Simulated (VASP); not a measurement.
# Mg31S33 (a cell with a defect) in VASP: single point with PBEsol

Aim: the single point of Mg31S33 (a cell with a defect) with PBEsol.

Program: VASP 6.6.1. These are calculated values, not measurements. Logs are shortened: lines on timing, memory, paths and dates and some standing lists are left out, and cuts for length are marked.

**1. The cell of the first run**

The cell holds a defect, 64 atoms: a = 10.364 Å, b = 10.364 Å, c = 10.364 Å, α = 90.00°, β = 90.00°, γ = 90.00°.

**2. Single point, PBEsol**

The input, INCAR:

```
ALGO = Normal
EDIFF = 1E-6
ENCUT = 520
GGA = PS
ISIF = 2
ISMEAR = -1
ISYM = 0
LASPH = T
LCHARG = F
LREAL = Auto
LWAVE = F
NBANDS = 168
NELECT = 258.0
NELM = 80
PREC = Accurate
SIGMA = 0.05
```

The input, KPOINTS:

```
Automatic mesh
0
Gamma
  1 1 1
  0.25 0.25 0.25
```

The input, POSCAR:

```
Mg31S33
1.0
   10.3639610000      0.0000000000      0.0000000000
    0.0000000000     10.3639610000      0.0000000000
    0.0000000000      0.0000000000     10.3639610000
S Mg
33 31
Direct
    0.2517750000      0.0004130000      0.9997660000
    0.2538140000      0.0015840000      0.5000640000
    0.2541480000      0.5001880000      0.9989300000
    0.2725600000      0.4995040000      0.5020120000
    0.7487960000      0.0004570000      0.9996630000
    0.7461080000      0.0014230000      0.4999820000
    0.7463320000      0.5002440000      0.9980740000
    0.7383730000      0.4988870000      0.5002990000
    0.0004430000      0.2517360000      0.9997870000
    0.0015960000      0.2537760000      0.5000690000
    0.0004870000      0.7487750000      0.9996550000
    0.0014490000      0.7460420000      0.4999710000
    0.5002200000      0.2541340000      0.9989390000
    0.4995590000      0.2725450000      0.5020420000
    0.5002550000      0.7462980000      0.9980620000
    0.4989170000      0.7383520000      0.5002670000
    0.0005030000      0.0004610000      0.2514220000
    0.0003920000      0.0003480000      0.7484610000
    0.0020850000      0.5002140000      0.2540000000
    0.0011890000      0.5001370000      0.7462460000
    0.5002490000      0.0020790000      0.2540050000
    0.5001830000      0.0011670000      0.7462470000
    0.5001620000      0.5001010000      0.2614930000
    0.4983530000      0.4983140000      0.7273660000
    0.4914390000      0.4914180000      0.5102410000
    0.2517180000      0.2516650000      0.2511330000
    0.2514610000      0.2514170000      0.7490020000
    0.2512820000      0.7496740000      0.2506500000
    0.2513930000      0.7491410000      0.7487610000
    0.7496890000      0.2512450000      0.2506750000
    0.7491930000      0.2513760000      0.7487860000
    0.7498370000      0.7498330000      0.2502450000
    0.7492840000      0.7492420000      0.7485800000
    0.0001010000      0.0000490000      0.0001040000
    0.9996480000      0.9996240000      0.4997860000
    0.9999240000      0.5004150000      0.0005770000
    0.9852400000      0.4998940000      0.4999680000
    0.5004210000      0.9999080000      0.0005790000
    0.4999600000      0.9851950000      0.4999580000
    0.5003600000      0.5003150000      0.0161030000
    0.2492960000      0.2492200000      0.9999290000
    0.2460350000      0.2459950000      0.4998320000
    0.2495100000      0.7514490000      0.9997400000
    0.2495890000      0.7541800000      0.4996320000
    0.7514420000      0.2494950000      0.9997650000
    0.7542400000      0.2495240000      0.4996560000
    0.7512300000      0.7511880000      0.9995550000
    0.7503510000      0.7503340000      0.4993760000
    0.2495960000      0.0005590000      0.2487490000
    0.2490560000      0.0003210000      0.7510830000
    0.2502270000      0.5006470000      0.2463020000
    0.2455310000      0.5004140000      0.7545330000
    0.7512190000      0.0005030000      0.2489470000
    0.7515040000      0.0003630000      0.7506480000
    0.7506490000      0.5005860000      0.2495100000
    0.7542910000      0.5003930000      0.7503540000
    0.0005730000      0.2495600000      0.2487840000
    0.0003510000      0.2490180000      0.7510480000
    0.0005130000      0.7511720000      0.2489310000
    0.0003880000      0.7514570000      0.7506410000
    0.5006840000      0.2501840000      0.2462940000
    0.5004580000      0.2455080000      0.7545320000
    0.5006070000      0.7506030000      0.2495170000
    0.5004290000      0.7542480000      0.7503240000
```

Potentials or basis: VASP PAW PBE potentials, release 64 (S, Mg).

Command:

```sh
> cat potpaw_PBE.64/S/POTCAR potpaw_PBE.64/Mg/POTCAR > POTCAR
> mpirun -np 1 vasp_std > vasp.out
```

OUTCAR:

```text
EDIFF = 1E-6
   ENCUT = 520
   GGA = PS
   ISIF = 2
   ISMEAR = -1
   ISYM = 0
   LASPH = T
   LREAL = Auto
   NELECT = 258.0
   NELM = 80
   PREC = Accurate

 ion  position               nearest neighbor table
   1  0.252  0.000  1.000-  38 2.58  50 2.58  41 2.58  43 2.58  49 2.58  34 2.61
   2  0.254  0.002  0.500-  42 2.53  39 2.56  44 2.56  50 2.60  49 2.61  35 2.63
   3  0.254  0.500  0.999-  52 2.53  40 2.56  51 2.56  41 2.60  43 2.60  36 2.63
   4  0.273  0.500  0.502-  25 2.27  52 2.63  42 2.64  44 2.65  51 2.66  37 2.98
   5  0.749  0.000  1.000-  38 2.57  54 2.58  45 2.58  47 2.58  53 2.58  34 2.60
   6  0.746  0.001  0.500-  39 2.56  46 2.57  54 2.60  53 2.60  48 2.60  35 2.63
[... 25 lines left out ...]
  32  0.750  0.750  0.250-  48 2.58  63 2.58  55 2.58  53 2.60  59 2.60  47 2.60
  33  0.749  0.749  0.749-  56 2.58  64 2.58  48 2.58  47 2.60  60 2.60  54 2.60
  34  0.000  0.000  0.000-  11 2.60   5 2.60  17 2.60  18 2.61   1 2.61   9 2.61  59 3.65  53 3.65
                            47 3.65  50 3.65  43 3.65  58 3.65  54 3.65  60 3.65  45 3.65  49 3.65
  35  1.000  1.000  0.500-  17 2.57  18 2.58   6 2.63  12 2.63  10 2.63   2 2.63  42 3.61  46 3.63
                            44 3.63  48 3.65  54 3.66  60 3.66
  36  1.000  0.500  0.001-  11 2.57   9 2.58  19 2.63   7 2.63   3 2.63  20 2.64  52 3.60  56 3.63
                            51 3.64  55 3.65  57 3.66
  37  0.985  0.500  0.500-  19 2.56  10 2.56  12 2.56  20 2.56   8 2.56   4 2.98  56 3.53  46 3.53
                            55 3.56  48 3.56
  38  0.500  1.000  0.001-   5 2.57   1 2.58  21 2.63  15 2.63  13 2.63  22 2.64  62 3.60  64 3.63
                            61 3.63  63 3.65  49 3.66
  39  0.500  0.985  0.500-  21 2.56   6 2.56   2 2.56  22 2.56  16 2.56  14 2.98  64 3.53  44 3.53
                            63 3.56  48 3.56
  40  0.500  0.500  0.016-  23 2.54   7 2.56  15 2.56  13 2.56   3 2.56  24 2.99  61 3.52  51 3.52
                            55 3.55  63 3.55
  41  0.249  0.249  1.000-   1 2.58   9 2.58  27 2.60  13 2.60   3 2.60  26 2.60  62 3.64  52 3.64
                            49 3.65  57 3.65  50 3.65  61 3.65  58 3.65  51 3.65  34 3.65
  42  0.246  0.246  0.500-   2 2.53  10 2.53  26 2.58  27 2.58   4 2.64  14 2.64  35 3.61  57 3.64
                            49 3.64  58 3.64  50 3.64
  43  0.250  0.751  1.000-   1 2.58  11 2.58  15 2.60  28 2.60  29 2.60   3 2.60  52 3.64  51 3.65
                            50 3.65  34 3.65  49 3.65  59 3.65  60 3.65
  44  0.250  0.754  0.500-   2 2.56  12 2.57  28 2.58  29 2.58  16 2.59   4 2.65  39 3.53  35 3.63
                            49 3.64  50 3.65
  45  0.751  0.249  1.000-   9 2.58   5 2.58   7 2.60  30 2.60  31 2.60  13 2.60  62 3.64  61 3.64
                            58 3.65  34 3.65  57 3.65  53 3.65  54 3.65
  46  0.754  0.250  0.500-  10 2.56   6 2.57  30 2.58  31 2.58   8 2.59  14 2.65  37 3.53  35 3.63
                            57 3.64  58 3.65
  47  0.751  0.751  1.000-  11 2.58   5 2.58  32 2.60  33 2.60   7 2.60  15 2.60  34 3.65  60 3.65
                            54 3.65  59 3.65  53 3.65
  48  0.750  0.750  0.499-  32 2.58  33 2.58   6 2.60  12 2.60  16 2.61   8 2.61  39 3.56  37 3.56
                            35 3.65
  49  0.250  0.001  0.249-   1 2.58  17 2.58  21 2.60  28 2.60  26 2.60   2 2.61  42 3.64  44 3.64
[... 251 lines left out ...]
     AMIX     =   0.40;   BMIX     =  1.00
     AMIX_MAG =   1.60;   BMIX_MAG =  1.00
  volume/ion in A,a.u.               =      17.39       117.38
  Fermi-wavevector in a.u.,A,eV,Ry     =   1.005593  1.900295 13.758450  1.011218
  Thomas-Fermi vector in A             =   2.138282
   LORBIT       =      0    0 simple, 1 ext, 2 COOP (PROOUT), +10 PAW based schemes
   GGA     = PS    functional components
   LHFCALC =     F    Hartree Fock is set to
   AEXX    =    0.0000 exact exchange contribution
   IVDW    =     0    specifies the selected vdW correction
   LEPSILON=     F    determine dielectric tensor
   LRPA    =     F    only Hartree local field effects (RPA)
 non-spin polarized calculation
  energy-cutoff  :      520.00
  volume of cell :     1113.21
 maximum number of plane-waves:     30028
 NGX is ok and might be reduce to    80

 number of electron     258.0000001 magnetization

 Free energy of the ion-electron system (eV)
  ---------------------------------------------------
  ext. energy  EPLUGINS =         0.00000000
  ---------------------------------------------------
  free energy    TOTEN  =      -297.41344443 eV

  energy without entropy =     -297.41344433  energy(sigma->0) =     -297.41344438

 E-fermi :   4.6173     XC(G=0):  -9.8771

 val. band max:        3.7111764814   @ k =  -0.2500  -0.2500   0.2500
 cond. band min:       5.4529244387   @ k =  -0.2500  -0.2500   0.2500
 fundamental gap:      1.7417479574
 Fermi energy:         4.6172616247

 k-point     1 :       0.2500    0.2500    0.2500
  band No.  band energies     occupation
      1     -11.9955      2.00000
      2      -8.7314      2.00000
      3      -8.6612      2.00000
      4      -8.5074      2.00000
      5      -8.3910      2.00000
      6      -8.1827      2.00000
[... 565 lines left out ...]
    140       8.4527      0.00000
    141       8.4558      0.00000
 [bands above 141 left out]

------------------------ aborting loop because EDIFF is reached ----------------------------------------

  FORCE on cell =-STRESS in cart. coord.  units (eV):
  Direction    XX          YY          ZZ          XY          YZ          ZX
  --------------------------------------------------------------------------------------
  -------------------------------------------------------------------------------------
  Total      -19.1284666    -19.1216730    -18.9938534      0.1455457     -0.0605903     -0.0631705
  in kB      -27.5304576    -27.5206800    -27.3367168      0.2094753     -0.0872040     -0.0909175
  external PRESSURE =     -27.4626181 kB  Pullay stress =       0.0000000 kB

 VOLUME and BASIS-vectors are now :
 -----------------------------------------------------------------------------
  energy-cutoff  :      520.00
  volume of cell :     1113.21
      direct lattice vectors                 reciprocal lattice vectors
    10.363961000  0.000000000  0.000000000     0.096488206  0.000000000  0.000000000
     0.000000000 10.363961000  0.000000000     0.000000000  0.096488206  0.000000000
     0.000000000  0.000000000 10.363961000     0.000000000  0.000000000  0.096488206

 POSITION                                       TOTAL-FORCE (eV/Angst)
 -----------------------------------------------------------------------------------
      2.60939      0.00428     10.36154        -0.005100      0.001811      0.006659
      2.63052      0.01642      5.18264         0.006144     -0.003046     -0.001297
      2.63398      5.18393     10.35287        -0.002753      0.003931     -0.014689
      2.82480      5.17684      5.20283         0.007504     -0.049917     -0.021129
      7.76049      0.00474     10.36047         0.002521     -0.003963     -0.000997
      7.73263      0.01475      5.18179        -0.002419      0.019140     -0.003385
[... 56 lines left out ...]
      5.18827      7.77922      2.58598        -0.001362      0.002477     -0.009284
      5.18643      7.81700      7.77633        -0.000543      0.001686     -0.002490
 -----------------------------------------------------------------------------------
    total drift:                               -0.005285     -0.004593     -0.003975

  FREE ENERGIE OF THE ION-ELECTRON SYSTEM (eV)
  ---------------------------------------------------
  free  energy   TOTEN  =      -297.4134444325 eV

  energy  without entropy=     -297.4134443328  energy(sigma->0) =     -297.41344438
```

It took 48 min on 1 thread of Oxide Virtual Turin-like, shared host; peak memory 1.2 GiB.

What came out:

- Free energy: -297.4134 eV
- Largest force: 0.056 eV/Å

Forces on the atoms (eV/Å):
```
S   -0.005  0.002  0.007
S    0.006 -0.003 -0.001
S   -0.003  0.004 -0.015
S    0.008 -0.050 -0.021
S    0.003 -0.004 -0.001
S   -0.002  0.019 -0.003
S   -0.004  0.001  0.006
S    0.028  0.035  0.032
S    0.003 -0.005  0.005
S   -0.001  0.006 -0.002
S   -0.004  0.002 -0.001
S    0.020 -0.001 -0.004
S    0.004 -0.004 -0.016
S   -0.050  0.008 -0.022
S    0.001 -0.004  0.006
S    0.035  0.028  0.034
S    0.001  0.002 -0.004
S   -0.005 -0.005  0.002
S   -0.004  0.002  0.006
S    0.019 -0.001 -0.003
S    0.002 -0.006  0.006
S   -0.001  0.018 -0.003
S   -0.032 -0.030 -0.011
S    0.028  0.030  0.007
S   -0.028 -0.033 -0.020
S   -0.005 -0.004  0.004
S    0.000  0.000 -0.014
S   -0.001 -0.005  0.001
S   -0.003  0.004  0.003
S   -0.004  0.000  0.000
S    0.003 -0.004  0.003
S    0.000 -0.001  0.004
S    0.000  0.000  0.005
Mg   0.000  0.003  0.004
Mg   0.002 -0.001 -0.002
Mg  -0.002 -0.004 -0.006
Mg  -0.002  0.006  0.007
Mg  -0.001 -0.003 -0.006
Mg   0.003 -0.001  0.007
Mg  -0.001  0.001  0.004
Mg  -0.003  0.001  0.002
Mg   0.005  0.004  0.006
Mg   0.003 -0.001  0.000
Mg  -0.009  0.010 -0.001
Mg   0.003  0.002  0.000
Mg   0.007 -0.007 -0.001
Mg  -0.004 -0.002 -0.003
Mg  -0.001 -0.003  0.001
Mg  -0.003 -0.001  0.002
Mg   0.007 -0.001 -0.002
Mg   0.006  0.005  0.000
Mg  -0.015 -0.001  0.008
Mg   0.002  0.001  0.001
Mg  -0.007 -0.002 -0.001
Mg   0.002 -0.001 -0.007
Mg   0.001  0.000 -0.004
Mg   0.000 -0.003 -0.001
Mg   0.000  0.007  0.002
Mg   0.002  0.002  0.003
Mg  -0.001 -0.007 -0.002
Mg   0.004  0.007  0.002
Mg  -0.001 -0.015  0.008
Mg  -0.001  0.002 -0.009
Mg  -0.001  0.002 -0.002
```

Caveat: the cell carries a net charge on a neutralising background, which shifts energy and pressure; the cell is charged against a uniform background, so pressure and absolute levels hang on convention; the PAW data sets were made with another functional, which shifts forces and pressure a little.
